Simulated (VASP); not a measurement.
**Li2IF: single point with PBE**

Li2IF:

```
F Li I
1.0
     3.88842    0.00000    0.00000
     0.00000    3.88842    0.00000
     0.00000    0.00000    5.17753
F Li I
1 2 1
Direct
  0.00000 0.00000 0.00000
  0.00000 0.00000 0.50000
  0.50000 0.50000 0.00000
  0.50000 0.50000 0.50000
```

```yaml
Program: VASP 6.6.1
Task: single point
Functional: PBE
Potentials_or_basis: VASP PAW PBE potentials, release 64 (F, Li_sv, I)
Cutoff: 750 eV
k_mesh: 6 × 6 × 4
Occupations: gaussian, width 0.01 eV
Spin: no spin polarisation
```

```json
{"Pressure": "0.3 GPa", "Band gap on the k mesh": "4.23 eV"}
```

Stress tensor (GPa, compression positive):
```
0.27 0.00 0.00
0.00 0.27 0.00
0.00 0.00 0.37
```

Levels at points of the mesh, in eV from the valence-band top:
```tsv
k point	band 7	band 8	band 9	band 10	band 11	band 12	band 13	band 14
(0.00, 0.00, 0.00)	-1.31	-0.72	-0.32	-0.32	4.57	6.35	6.41	9.91
(0.50, 0.00, 0.00)	-1.44	-1.41	-1.00	-0.06	6.16	6.70	7.12	7.13
(0.50, 0.50, 0.00)	-1.50	-1.30	-1.10	-1.10	5.21	7.46	7.46	7.81
(0.00, 0.00, 0.50)	-1.07	-1.07	-0.58	-0.58	6.33	6.67	7.32	7.78
(0.50, 0.00, 0.50)	-0.99	-0.88	-0.58	0.00	4.23	6.08	7.22	8.05
(0.50, 0.50, 0.50)	-1.50	-1.50	-1.38	-1.31	5.90	6.25	6.25	8.34
```

It took 42 s on 1 thread of Intel Xeon 8481C (shared host), peak memory 0.28 GiB.

Caveat: spin-orbit coupling is left out, which moves the levels of the heavy elements. A k mesh can miss the band edges.
